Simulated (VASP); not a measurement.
# Zr (P6_3/mmc) in VASP: vibrations by perturbation theory with LDA

Aim: the vibrations by perturbation theory of Zr with LDA.

Program: VASP 6.6.1. These are calculated values, not measurements. Logs are shortened: lines on timing, memory, paths and dates and some standing lists are left out, and cuts for length are marked.

## Step 1: The cell of the first run

It takes space group P6_3/mmc (No. 194, hexagonal). Conventional cell: a = 3.142 Å, b = 3.142 Å, c = 5.106 Å, α = 90.00°, β = 90.00°, γ = 120.00°. Zr (site symmetry -6m2) has 12 Zr at 3.13 to 3.14 Å within 4.1 Å.

## Step 2: Vibrations by perturbation theory, LDA

INCAR

```
SYSTEM = Zr
PREC = Accurate
ENCUT = 520
EDIFF = 1E-8
ISMEAR = -1
SIGMA = 0.15
LREAL = .FALSE.
LASPH = .TRUE.
NELM = 80
ALGO = Normal
ISIF = 2
LWAVE = .FALSE.
LCHARG = .FALSE.
GGA = CA
NBANDS = 19
IBRION = 8
NSW = 1
```

KPOINTS

```
regular mesh
0
G
  12 12 8
  0 0 0
```

POSCAR

```
Zr
1.0
    3.1421410853      0.0000000028      0.0000000000
   -1.5710705451      2.7211740008      0.0000000000
    0.0000000000      0.0000000000      5.1064744031
Zr
2
Direct
    0.3333333333      0.6666666667      0.2500000000
    0.6666666667      0.3333333333      0.7500000000
```

Potentials or basis: VASP PAW LDA potentials, release 64 (Zr_sv).

Launch:

```bash
cat potpaw_LDA.64/Zr_sv/POTCAR > POTCAR
mpirun -np 1 vasp_std > vasp.out
```

OUTCAR:

```text
SYSTEM = Zr
   PREC = Accurate
   ENCUT = 520
   EDIFF = 1E-8
   ISMEAR = -1
   LREAL = .FALSE.
   LASPH = .TRUE.
   NELM = 80
   ISIF = 2
   GGA = CA
   IBRION = 8
   NSW = 1

 ion  position               nearest neighbor table
   1  0.333  0.667  0.250-   2 3.13   2 3.13   2 3.13   2 3.13   2 3.13   2 3.13
   2  0.667  0.333  0.750-   1 3.13   1 3.13   1 3.13   1 3.13   1 3.13   1 3.13

  LATTYP: Found a hexagonal cell.
 ALAT       =     3.1421410853
 C/A-ratio  =     1.6251575803

  Lattice vectors:

 A1 = (   3.1421410853,   0.0000000028,   0.0000000000)
 A2 = (  -1.5710705451,   2.7211740008,   0.0000000000)
 A3 = (   0.0000000000,   0.0000000000,   5.1064744031)

Analysis of symmetry for initial positions (statically):
=====================================================================
 Subroutine PRICEL returns:
 Original cell was already a primitive cell.

 Routine SETGRP: Setting up the symmetry group for a
 hexagonal supercell.

 Subroutine GETGRP returns: Found 24 space group operations
 (whereof 12 operations were pure point group operations)
 out of a pool of 24 trial point group operations.

The static configuration has the point symmetry D_3d.
 The point group associated with its full space group is D_6h.

Analysis of symmetry for dynamics (positions and initial velocities):
=====================================================================
 Subroutine PRICEL returns:
 Original cell was already a primitive cell.

 Routine SETGRP: Setting up the symmetry group for a
 hexagonal supercell.

 Subroutine GETGRP returns: Found 24 space group operations
 (whereof 12 operations were pure point group operations)
 out of a pool of 24 trial point group operations.

The dynamic configuration has the point symmetry D_3d.
 The point group associated with its full space group is D_6h.

 Subroutine INISYM returns: Found 24 space group operations
 (whereof 12 operations are pure point group operations),
 and found     1 'primitive' translations

----------------------------------------------------------------------------------------

                                     Primitive cell

  volume of cell :      43.6620

  direct lattice vectors                    reciprocal lattice vectors
     3.142141085  0.000000003  0.000000000     0.318254328  0.183744222  0.000000000
    -1.571070545  2.721174001  0.000000000    -0.000000000  0.367488444  0.000000000
     0.000000000  0.000000000  5.106474403     0.000000000  0.000000000  0.195829827

  length of vectors
     3.142141085  3.142141085  5.106474403     0.367488444  0.367488444  0.195829827

  position of ions in fractional coordinates (direct lattice)
     0.333333333  0.666666667  0.250000000
     0.666666667  0.333333333  0.750000000

  ion indices of the primitive-cell ions
   primitive index   ion index
                 1           1
                 2           2

----------------------------------------------------------------------------------------

 KPOINTS: regular mesh

Automatic generation of k-mesh.
 Grid dimensions read from file:
 generate k-points for:   12   12    8

 Generating k-lattice:

  Cartesian coordinates                     Fractional coordinates (reciprocal lattice)
     0.026521194  0.015312019  0.000000000     0.083333333  0.000000000  0.000000000
    -0.000000000  0.030624037  0.000000000     0.000000000  0.083333333  0.000000000
     0.000000000  0.000000000  0.024478728     0.000000000  0.000000000  0.125000000

  Length of vectors
     0.030624037  0.030624037  0.024478728

  Shift w.r.t. Gamma in fractional coordinates (k-lattice)
     0.000000000  0.000000000  0.000000000

 Subroutine IBZKPT returns following result:
 ===========================================

 Found     95 irreducible k-points:

 Following reciprocal coordinates:
            Coordinates               Weight
  0.000000  0.000000  0.000000      1.000000
  0.083333  0.000000  0.000000      6.000000
  0.166667  0.000000  0.000000      6.000000
  0.250000  0.000000  0.000000      6.000000
  0.333333  0.000000  0.000000      6.000000
  0.416667  0.000000  0.000000      6.000000
[... 16 lines left out ...]
  0.250000  0.000000  0.125000     12.000000
  0.333333  0.000000  0.125000     12.000000
 [... further k-points ...]
[... 18 lines left out ...]
   EDIFF  = 0.1E-07   stopping-criterion for ELM
   LREAL  =      F    real-space projection
   EDIFFG = 0.1E-06   stopping-criterion for IOM
   NSW    =      1    number of steps for IOM
   IBRION =      8    ionic relax: 0-MD 1-quasi-New 2-CG
   NFREE  =      0    steps in history (QN), initial steepest desc. (CG)
   ISIF   =      2    stress and relaxation
   ISYM   =      2    0-nonsym 1-usesym 2-fastsym
   POTIM  = 0.5000    time-step for ionic-motion
   TEBEG  =    0.0;   TEEND  =   0.0 temperature during run
   PSTRESS=    0.0 pullay stress
   NELECT =      24.0000    total number of electrons
   NUPDOWN=      -1.0000    fix difference up-down
   EMIN   =  10.00;   EMAX   =-10.00  energy-range for DOS
   EFERMI =   0.00;   METHOD = LEGACY
   ISMEAR =    -1;   SIGMA  =   0.15  broadening in eV -4-tet -1-fermi 0-gaus
   EFERMI_NEDOS =   21; number of points for ismear=-14 and -15
   IALGO  =     38    algorithm
   IMIX   =      4    mixing-type and parameters
     AMIX     =   0.40;   BMIX     =  1.00
     AMIX_MAG =   1.60;   BMIX_MAG =  1.00
  volume/ion in A,a.u.               =      21.83       147.32
  Fermi-wavevector in a.u.,A,eV,Ry     =   1.341048  2.534213 24.468835  1.798409
  Thomas-Fermi vector in A             =   2.469312
   LORBIT       =      0    0 simple, 1 ext, 2 COOP (PROOUT), +10 PAW based schemes
   GGA     = CA    functional components
   LHFCALC =     F    Hartree Fock is set to
   AEXX    =    0.0000 exact exchange contribution
   IVDW    =     0    specifies the selected vdW correction
   LEPSILON=     F    determine dielectric tensor
   LRPA    =     F    only Hartree local field effects (RPA)
 non-spin polarized calculation
  energy-cutoff  :      520.00
  volume of cell :       43.66
 maximum number of plane-waves:      1189
 NGX is ok and might be reduce to    24

--------------------------------------- Ionic step        1  -------------------------------------------

 number of electron      23.9999999 magnetization

 Free energy of the ion-electron system (eV)
  ---------------------------------------------------
  ext. energy  EPLUGINS =         0.00000000
  ---------------------------------------------------
  free energy    TOTEN  =       -18.66252206 eV

  energy without entropy =      -18.49585898  energy(sigma->0) =      -18.57919052

 E-fermi :   9.4631     XC(G=0): -11.5892

 val. band max:        9.4605776194   @ k =   0.0833   0.0833   0.1250
 cond. band min:       9.4843843628   @ k =   0.0000   0.0000   0.5000
 fundamental gap:      0.0238067434
 Fermi energy:         9.4630530371

 k-point     1 :       0.0000    0.0000    0.0000
  band No.  band energies     occupation
      1     -38.9035      2.00000
      2     -38.7118      2.00000
      3     -17.6737      2.00000
      4     -16.6033      2.00000
      5     -16.6033      2.00000
      6     -16.4658      2.00000
[... 505 lines left out ...]
      6     -16.7986      2.00000
[... 11 lines left out ...]
     18      13.6234      0.00000
     19      14.9659      0.00000

 [... further k-points ...]

------------------------ aborting loop because EDIFF is reached ----------------------------------------

  FORCE on cell =-STRESS in cart. coord.  units (eV):
  Direction    XX          YY          ZZ          XY          YZ          ZX
  --------------------------------------------------------------------------------------
  -------------------------------------------------------------------------------------
  Total        0.0076655      0.0076655      0.0216647     -0.0000000     -0.0000000     -0.0000000
  in kB        0.2812868      0.2812868      0.7949882     -0.0000000     -0.0000000     -0.0000000
  external PRESSURE =       0.4525206 kB  Pullay stress =       0.0000000 kB

 VOLUME and BASIS-vectors are now :
 -----------------------------------------------------------------------------
  energy-cutoff  :      520.00
  volume of cell :       43.66
      direct lattice vectors                 reciprocal lattice vectors
     3.142141085  0.000000003  0.000000000     0.318254328  0.183744222  0.000000000
    -1.571070545  2.721174001  0.000000000    -0.000000000  0.367488444  0.000000000
     0.000000000  0.000000000  5.106474403     0.000000000  0.000000000  0.195829827

 POSITION                                       TOTAL-FORCE (eV/Angst)
 -----------------------------------------------------------------------------------
     -0.00000      1.81412      1.27662         0.000000      0.000000      0.000000
      1.57107      0.90706      3.82986        -0.000000      0.000000      0.000000
 -----------------------------------------------------------------------------------
    total drift:                                0.000000     -0.000000      0.000000

  FREE ENERGIE OF THE ION-ELECTRON SYSTEM (eV)
  ---------------------------------------------------
  free  energy   TOTEN  =       -18.6625220555 eV

  energy  without entropy=      -18.4958589829  energy(sigma->0) =      -18.57919052

[... ionic steps 2 to 3 ...]

--------------------------------------- Ionic step        4  -------------------------------------------

------------------------ aborting loop because EDIFF is reached ----------------------------------------

[... ionic steps 5 to 5 ...]

--------------------------------------- Ionic step        6  -------------------------------------------

 Free energy of the ion-electron system (eV)
  ---------------------------------------------------
  ---------------------------------------------------
  free energy    TOTEN  =        -0.73565916 eV

  energy without entropy =       -0.73565916

------------------------ aborting loop because EDIFF is reached ----------------------------------------

 INTERNAL STRAIN TENSOR  FOR ION    1  DIRECTION 3   (eV/Angst):
 -----------------------------------------------------------------------------
    -0.06798  0.00000  0.00000
     0.00000 -0.06798 -0.00000
     0.00000 -0.00000  0.14341

 INTERNAL STRAIN TENSOR FOR ION    2 for displacements in x,y,z  (eV/Angst):
          X           Y           Z          XY          YZ          ZX
  --------------------------------------------------------------------------------
  x    -0.00000     0.00000     0.00000     1.28733     0.00000     0.00000
  y     1.28733    -1.28733    -0.00000     0.00000     0.00000     0.00000
  z     0.00000    -0.00000    -0.00000     0.00000     0.00000     0.00000

 SECOND DERIVATIVES (NOT SYMMETRIZED)
 ------------------------------------
               1X          1Y          1Z          2X          2Y          2Z
  1X    -0.323348    0.000000    0.000000    0.323348   -0.000000    0.000000
  1Y     0.000000   -0.323348    0.000000   -0.000000    0.323348    0.000000
  1Z    -0.000000    0.000000   -4.950742    0.000000    0.000000    4.950742
  2X     0.323348   -0.000000    0.000000   -0.323348    0.000000    0.000000
  2Y    -0.000000    0.323348    0.000000    0.000000   -0.323348    0.000000
  2Z     0.000000    0.000000    4.950742   -0.000000    0.000000   -4.950742

 Eigenvectors and eigenvalues of the dynamical matrix
 ----------------------------------------------------

   1 f  =    5.150464 THz    32.361318 2PiTHz  171.800979 cm-1    21.300597 meV
             X         Y         Z           dx          dy          dz
     -0.000000  1.814116  1.276619     0.000000    0.000000    0.707107
      1.571071  0.907058  3.829856    -0.000000   -0.000000   -0.707107
[... 11 lines left out ...]
   4 f  =    0.000000 THz     0.000000 2PiTHz    0.000000 cm-1     0.000000 meV
             X         Y         Z           dx          dy          dz
     -0.000000  1.814116  1.276619    -0.706914    0.016149   -0.003335
      1.571071  0.907058  3.829856    -0.706914    0.016149   -0.003335

   5 f/i=    0.000000 THz     0.000000 2PiTHz    0.000000 cm-1     0.000000 meV
             X         Y         Z           dx          dy          dz
     -0.000000  1.814116  1.276619     0.016472    0.684930   -0.174927
      1.571071  0.907058  3.829856     0.016472    0.684930   -0.174927

   6 f/i=    0.000000 THz     0.000000 2PiTHz    0.000001 cm-1     0.000000 meV
             X         Y         Z           dx          dy          dz
     -0.000000  1.814116  1.276619     0.000764    0.174957    0.685120
      1.571071  0.907058  3.829856     0.000764    0.174957    0.685120

--------------------------------------------------------------------------------------------------------

 ELASTIC MODULI CONTR FROM IONIC RELAXATION (kBar)
 Direction    XX          YY          ZZ          XY          YZ          ZX
 --------------------------------------------------------------------------------
 XX        -188.0698    188.0698      0.0000      0.0000      0.0000      0.0000
 YY         188.0698   -188.0698     -0.0000      0.0000     -0.0000     -0.0000
 ZZ           0.0000     -0.0000     -0.0000     -0.0000      0.0000      0.0000
 XY           0.0000      0.0000     -0.0000   -188.0698      0.0000      0.0000
 YZ           0.0000     -0.0000      0.0000      0.0000     -0.0000     -0.0000
 ZX           0.0000     -0.0000      0.0000      0.0000     -0.0000     -0.0000
 --------------------------------------------------------------------------------
```

Run time: 5.9 min. Hardware: 1 thread of Intel Xeon 6975P-C (Granite Rapids), shared host; peak memory 0.61 GiB.

What came out:

```
Highest phonon frequency at Γ : 172 cm⁻¹
```

Phonon frequencies in cm⁻¹ (negative: imaginary):
```csv
q point,frequencies
"(0.000, 0.000, 0.000)",0 0 0 44 44 172
```
